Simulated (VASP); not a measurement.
Set up this calculation in VASP 6.6.1, as the native input.

```
Task                   : single point
Functional             : r2SCAN
Potentials or basis    : VASP PAW PBE potentials, release 64 (Nb_sv, S, Se)
Cutoff                 : 440 eV
k mesh                 : 15 × 15 × 1
Occupations            : gaussian, width 0.1 eV
Spin                   : no spin polarisation
Dipole correction      : yes
Further INCAR settings : ALGO = Normal; EDIFF = 1e-06; NBANDS = 20
```

NbSeS, a slab with vacuum:

```
CELL_PARAMETERS angstrom
3.37737 0.00000 0.00000
-1.68868 2.92489 0.00000
0.00000 0.00000 32.00000
ATOMIC_POSITIONS crystal
Nb 0.00000 0.00000 0.50237
S 0.33333 0.66667 0.54948
Se 0.33333 0.66667 0.44815
```

The input as run:

POSCAR

```
NbSeS
1.0
    3.3773690020      0.0000000000      0.0000000000
   -1.6886845010      2.9248873537      0.0000000000
    0.0000000000      0.0000000000     32.0000000000
Nb S Se
1 1 1
Direct
    0.0000000000      0.0000000000      0.5023659302
    0.3333333333      0.6666666667      0.5494843918
    0.3333333333      0.6666666667      0.4481496779
```

INCAR.step1

```
PREC     = Accurate       # precision mode
ENCUT    = 440            # plane-wave cutoff, eV
ISMEAR   = 0              # smearing method
SIGMA    = 0.1            # smearing width, eV
LREAL    = F              # projectors in reciprocal space
LASPH    = T              # aspherical terms in the spheres
NELM     = 120            # most SCF steps
LDIPOL   = T            
IDIPOL   = 3            
DIPOL    = 0.5 0.5 0.500
NBANDS   = 20             # bands
GGA      = PE             # functional
ALGO     = Normal         # electronic algorithm
EDIFF    = 1E-5           # SCF threshold, eV
LWAVE    = T              # write WAVECAR
LCHARG   = F              # write CHGCAR
GGA_COMPAT= F            
NELMDL   = -8
```

INCAR.step2

```
PREC     = Accurate       # precision mode
ENCUT    = 440            # plane-wave cutoff, eV
EDIFF    = 1E-6           # SCF threshold, eV
ISMEAR   = 0              # smearing method
SIGMA    = 0.1            # smearing width, eV
LREAL    = F              # projectors in reciprocal space
LASPH    = T              # aspherical terms in the spheres
NELM     = 120            # most SCF steps
ALGO     = Normal         # electronic algorithm
ISIF     = 2              # what is computed and relaxed
LWAVE    = F              # write WAVECAR
LCHARG   = F              # write CHGCAR
LDIPOL   = T            
IDIPOL   = 3            
DIPOL    = 0.5 0.5 0.500
METAGGA  = R2SCAN         # meta-GGA
LMIXTAU  = T            
NBANDS   = 20             # bands
ISTART   = 1            
GGA_COMPAT= F
```

KPOINTS

```
regular mesh
0
Gamma
  15 15 1
```

Potentials or basis: VASP PAW PBE potentials, release 64 (Nb_sv, S, Se).

Launch:

```sh
$ cat potpaw_PBE.64/Nb_sv/POTCAR potpaw_PBE.64/S/POTCAR potpaw_PBE.64/Se/POTCAR > POTCAR
$ cp INCAR.step1 INCAR
$ mpirun -np 1 vasp_std > vasp.out
$ cp INCAR.step2 INCAR
$ mpirun -np 1 vasp_std > vasp.out
```

Results of the run:

| Item | Value |
| --- | --- |
| Largest force | 0.175 eV/Å |
| Band gap on the k mesh | zero (an odd number of electrons rules out a gap without spin polarisation) |

Caveat: the PAW data sets were made with another functional, which shifts forces and pressure a little.

Wall time 10 min on 1 thread of Intel(R) Xeon(R) 6975P-C (Granite Rapids), with other jobs on the host, peak memory 0.46 GiB.
